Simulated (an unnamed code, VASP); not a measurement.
This is a calculation of ZnO for the unnamed code.

File input.yaml:

```yaml
crystal:
  lattice:
    - [3.249308, 0.0, 0.0]
    - [-1.624654, 2.8139832727, 0.0]
    - [0.0, 0.0, 5.205709]
  atoms:
    - { symbol: Zn, position: [0.6666666667, 0.3333333333, 0.0] }
    - { symbol: Zn, position: [0.3333333333, 0.6666666667, 0.5] }
    - { symbol: O, position: [0.3333333333, 0.6666666667, 0.87901] }
    - { symbol: O, position: [0.6666666667, 0.3333333333, 0.37901] }
hamiltonian:
  xc: r2scan
  pseudopotentials: { kind: paw }
  dispersion: d3bj
kpoints:
  mp_grid: { grid: [9, 9, 5] }
scf:
  occupations: { method: fermi_dirac, width: 0.05 }
output:
  forces: true
  stress: true
relax:
  f_tol: 0.01
  max_steps: 40
  cell: { stress_tol: 0.05 }
```

Potentials or basis: unnamed-code PAW.

Run with:

```console
$ dft run input.yaml --threads 2 --pin off --max-ram 5120MiB --backend cpu --events-out ev --progress --plain --runs-dir out
```

Question: Translate it to VASP 6.6.1. Potentials there: VASP PAW PBE potentials, release 64 (Zn, O).

Answer: As run (the cutoff follows the program's own potentials):

The input POSCAR:

```
ZnO
1.0
    3.2493080000      0.0000000000      0.0000000000
   -1.6246540000      2.8139832727      0.0000000000
    0.0000000000      0.0000000000      5.2057090000
Zn O
2 2
Direct
    0.6666666667      0.3333333333      0.0000000000
    0.3333333333      0.6666666667      0.5000000000
    0.3333333333      0.6666666667      0.8790100000
    0.6666666667      0.3333333333      0.3790100000
```

INCAR.step1

```
PREC = Accurate
ENCUT = 600
ISMEAR = -1
SIGMA = 0.05
LREAL = False
LASPH = True
NELM = 100
GGA = PE
ALGO = Normal
EDIFF = 1E-4
LWAVE = True
LCHARG = False
```

Contents of INCAR.step2:

```
PREC = Accurate
ENCUT = 600
EDIFF = 1E-7
ISMEAR = -1
SIGMA = 0.05
LREAL = False
LASPH = True
NELM = 100
ALGO = Normal
ISIF = 3
LWAVE = False
LCHARG = False
METAGGA = R2SCAN
LMIXTAU = True
IVDW = 12
VDW_S6 = 1.0
VDW_S8 = 0.78981345
VDW_A1 = 0.49484001
VDW_A2 = 5.73083694
IBRION = 2
NSW = 60
EDIFFG = -0.01
ISTART = 1
```

The input KPOINTS:

```
Automatic mesh
0
Gamma
  9 9 5
```

Potentials or basis: VASP PAW PBE potentials, release 64 (Zn, O).

Command:

```console
$ cat potpaw_PBE.64/Zn/POTCAR potpaw_PBE.64/O/POTCAR > POTCAR
$ cp INCAR.step1 INCAR
$ mpirun -np 1 vasp_std > vasp.out
$ cp INCAR.step2 INCAR
$ mpirun -np 1 vasp_std > vasp.out
```

Both were run:

|  | VASP | unnamed code | unnamed code less VASP |
| --- | --- | --- | --- |
| relaxed volume (Å³/atom) | 11.75 | 11.69 | -0.052 |
| relaxed length of the cell vector where the two differ most in proportion (Å) | 3.230 | 3.225 | -0.0055 |

VASP's potentials were made for PBE, not for r2SCAN.

Noted on the unnamed code's run: odd divisions of the mesh miss points on the zone boundary, where band edges often lie, so the gap on the mesh can be too wide; the plane-wave basis is chosen anew once the cell has moved, so the energies of steps on either side of that aren't comparable.

Time and hardware:

|  | unnamed code | VASP |
| --- | --- | --- |
| wall time | 56 s | not given |
| run on | 2 threads | 1 core |
| processor | Intel Xeon at 2.5 GHz (Skylake/Cascade Lake) | Intel Xeon 8259CL |
| launch command | `dft run input.yaml --threads 2 --pin off --max-ram 5120MiB --backend cpu --events-out ev --progress --plain --runs-dir out` | `mpirun -np 1 vasp_std > vasp.out` |

Each run was timed once on a host shared with other jobs, which can slow it. The unnamed code's time covers its whole relaxation, of 6 steps. The unnamed code was a development build.
